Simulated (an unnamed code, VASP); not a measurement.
**CsW3 in VASP and in the unnamed code**

```
Cs W
1.0
     0.00000    3.83055    3.83055
     3.83055    0.00000    3.83055
     3.83055    3.83055    0.00000
Cs W
1 3
Cartesian
  3.8306 3.8306 3.8306
  1.9153 1.9153 1.9153
  5.7458 5.7458 5.7458
  0.0000 0.0000 0.0000
```

Alike in both runs: task single point; functional PBE; k mesh 4 × 4 × 4; occupations gaussian, width 0.1 eV; no spin polarisation.

|  | VASP | unnamed code |
| --- | --- | --- |
| version | VASP 6.6.1 | unnamed code |
| potentials or method | VASP PAW PBE potentials, release 64 (Cs_sv, W_sv) | scalar-relativistic, plane waves, PAW |
| plane-wave cutoff (eV) | 520 | 420 |
| valence electrons in the cell | 51 | 51 |

```tsv
	VASP	unnamed code	unnamed code less VASP
gap on the k mesh at the Fermi level (eV)	none	none	-
pressure (GPa)	-23.7	-24.0	-0.27
```

A gap of «none» marks a metal or a gap that the smearing closes.

Neither program's run includes spin-orbit coupling.

How long it took:

|  | VASP | unnamed code |
| --- | --- | --- |
| wall time | not given | 1.7 s |
| run on | 1 core | 1 thread |
| processor | Intel Xeon Platinum 8259CL (Skylake/Cascade Lake) | Arm Neoverse V2 |
| launch command | `mpirun -np 1 vasp_std > vasp.out` | `dft run input.yaml --threads 1 --pin off --max-ram 2048MiB --backend cpu --events-out ev --progress --plain --runs-dir out` |

Each time is that of a single run on a host shared with other jobs, which can slow it. A run may also have computed things that aren't shown. The unnamed code was a development build.
